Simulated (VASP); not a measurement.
Set up this calculation in VASP 6.6.1, as the native input.

```
Task                               : single point
Functional                         : BHLYP
Potentials or basis                : VASP PAW PBE potentials, release 64 (Sn_d, Se)
Cutoff                             : 520 eV
k mesh                             : 4 × 4 × 4
Occupations                        : fermi-dirac, width 0.05 eV
Spin                               : no spin polarisation
Dipole correction                  : no
Grid for exact exchange (PRECFOCK) : Normal
Further INCAR settings             : ALGO = Normal; EDIFF = 1e-06; NBANDS = 17
Share of exact exchange            : 0.5
```

Crystal: SnSe.

```xyz
2
Lattice="0.0000 3.0100 3.0100 3.0100 0.0000 3.0100 3.0100 3.0100 0.0000" Properties=species:S:1:pos:R:3 pbc="T T T"
Sn    0.0000    0.0000    0.0000
Se    3.0100    3.0100    3.0100
```

The input as run:

POSCAR

```
SnSe
1.0
    0.0000000000      3.0100000000      3.0100000000
    3.0100000000      0.0000000000      3.0100000000
    3.0100000000      3.0100000000      0.0000000000
Sn Se
1 1
Direct
    0.0000000000      0.0000000000      0.0000000000
    0.5000000000      0.5000000000      0.5000000000
```

INCAR.step1

```
SYSTEM = SnSe
  PREC = Accurate
  ENCUT = 520
  EDIFF = 1E-5
  ISMEAR = -1
  SIGMA = 0.05
  LREAL = .False.
  LASPH = .True.
  NELM = 60
  ALGO = Normal
  ISIF = 2
  LWAVE = .True.
  LCHARG = .False.
  NBANDS = 17
  GGA = PE
```

INCAR.step2

```
SYSTEM = SnSe
  PREC = Accurate
  ENCUT = 520
  EDIFF = 1E-6
  ISMEAR = -1
  SIGMA = 0.05
  LREAL = .False.
  LASPH = .True.
  NELM = 60
  ALGO = Normal
  ISIF = 2
  LWAVE = .False.
  LCHARG = .False.
  GGA = B5
  LHFCALC = .True.
  AEXX = 0.5
  ALDAX = 0.5
  AGGAX = 0.5
  AGGAC = 1.0
  ALDAC = 0.0
  PRECFOCK = Normal
  NBANDS = 17
  ISTART = 1
```

KPOINTS

```
Automatic mesh
0
Gamma
  4 4 4
  0 0 0
```

Potentials or basis: VASP PAW PBE potentials, release 64 (Sn_d, Se).

The run is started by

```console
$ cat potpaw_PBE.64/Sn_d/POTCAR potpaw_PBE.64/Se/POTCAR > POTCAR
$ cp INCAR.step1 INCAR
$ mpirun -np 1 vasp_std > vasp.out
$ cp INCAR.step2 INCAR
$ mpirun -np 1 vasp_std > vasp.out
```

Results of the run:

- Pressure: 0.7 GPa
- Band gap on the k mesh: 1.18 eV

Caveat: the k points lie up to 0.45 Å⁻¹ apart; the PAW data sets were made with another functional, which shifts forces and pressure a little; spin-orbit coupling is left out, which moves the levels of the heavy elements.

Run time: 6.6 min on 1 thread of Intel(R) Xeon(R) Platinum 8488C (Sapphire Rapids), on a shared host, peak memory 0.18 GiB.
